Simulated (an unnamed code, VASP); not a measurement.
## One calculation of Li4TaO, two programs

```
CELL_PARAMETERS angstrom
-3.68965 3.68965 1.94235
3.68965 -3.68965 1.94235
3.68965 3.68965 -1.94235
ATOMIC_POSITIONS crystal
Li 0.90067 0.40067 0.80133
Li 0.59933 0.09933 0.19867
Li 0.09933 0.90067 0.50000
Li 0.40067 0.59933 0.50000
Ta 0.50000 0.50000 0.00000
O 0.00000 0.00000 0.00000
```

Change from the starting cell: species swapped into the Zr4FeNi type (I422, No. 97).

Alike in both runs: functional PBE; k mesh 12 × 12 × 12; occupations gaussian, width 0.1 eV; no spin polarisation.

The unnamed code relaxed the structure, and its values are those at the end. VASP's run is a single point on that final structure, the one shown.

|  | VASP | unnamed code |
| --- | --- | --- |
| version | VASP 6.6.1 | unnamed code |
| potentials or method | VASP PAW PBE potentials, release 64 (Li_sv, Ta_sv_GW, O) | scalar-relativistic, plane waves, PAW |
| plane-wave cutoff (eV) | 880 | 420 |
| valence electrons in the cell | 31 | 31 |

```tsv
	VASP	unnamed code	unnamed code less VASP
gap on the k mesh at the Fermi level (eV)	none	none	-
pressure (GPa)	0.0	0.0	-0.01
```

A gap of «none» marks a metal or a gap that the smearing closes.

Neither program's run includes spin-orbit coupling.

Cost of the runs:

- unnamed code: 81 s of wall time on 1 thread of an Intel Xeon Platinum 8259CL (Skylake/Cascade Lake), started by `dft run input.yaml --threads 1 --pin off --max-ram 2560MiB --backend cpu --events-out ev --progress --plain --runs-dir out`.

Each run was timed once on a host shared with other jobs, which can slow it. The unnamed code's time covers its whole relaxation, of 2 steps. The unnamed code was a development build.
